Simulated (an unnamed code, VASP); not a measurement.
## Bi: VASP beside the unnamed code

INCAR

```
SYSTEM = Bi
ALGO = Fast
EDIFF = 1E-6
ENCUT = 520
GGA = PE
ISIF = 2
ISMEAR = 0
IVDW = 12
LASPH = .TRUE.
LCHARG = .FALSE.
LREAL = .FALSE.
LWAVE = .FALSE.
NBANDS = 14
NELM = 100
PREC = Accurate
SIGMA = 0.15
```

File KPOINTS:

```
k-points
0
G
  18 18 18
  0 0 0
```

File POSCAR:

```
Bi
1.0
   -2.0610866582      2.0610866582      1.9126884189
    2.0610866582     -2.0610866582      1.9126884189
    2.0610866582      2.0610866582     -1.9126884189
Bi
1
Direct
    0.0000000000      0.0000000000      0.0000000000
```

Input for the unnamed code:

```yaml
crystal:
  lattice:
    - [-2.0610866582, 2.0610866582, 1.9126884189]
    - [2.0610866582, -2.0610866582, 1.9126884189]
    - [2.0610866582, 2.0610866582, -1.9126884189]
  atoms:
    - { symbol: Bi, position: [0.0, 0.0, 0.0] }
basis:
  ecutwfc: 420
kpoints:
  mp_grid: { grid: [18, 18, 18] }
hamiltonian:
  xc: pbe
  dispersion: d3bj
scf:
  occupations: { method: gaussian, width: 0.15 }
output:
  forces: true
  stress: true
  eigenvalues: true
```

Alike in both runs: task single point; functional PBE; dispersion D3(BJ); k mesh 18 × 18 × 18; occupations gaussian, width 0.15 eV; no spin polarisation.

|  | VASP | unnamed code |
| --- | --- | --- |
| version | VASP 6.6.1 | unnamed code |
| potentials or method | VASP PAW PBE potentials, release 64 (Bi_d) | scalar-relativistic, plane waves, PAW |
| plane-wave cutoff (eV) | 520 | 420 |
| valence electrons in the cell | 15 | 15 |

```tsv
	VASP	unnamed code	unnamed code less VASP
gap on the k mesh at the Fermi level (eV)	none	none	-
pressure (GPa)	-3.6	-3.6	+0.04
traceless stress, the component that is largest in VASP (GPa)	0.32	0.32	+0.002
```

A gap of «none» marks a metal or a gap that the smearing closes.

Spin-orbit coupling is off throughout.

How long it took:

- unnamed code: 4.5 s of wall time on 1 thread of an Intel Xeon 6975P-C (Granite Rapids), started by `dft run input.yaml --threads 1 --pin off --max-ram 2048MiB --backend cpu --events-out ev --progress --plain --runs-dir out`.

Each time is that of a single run on a shared host, so it is rough. A run may also have computed things that aren't shown. The unnamed code was a development build.
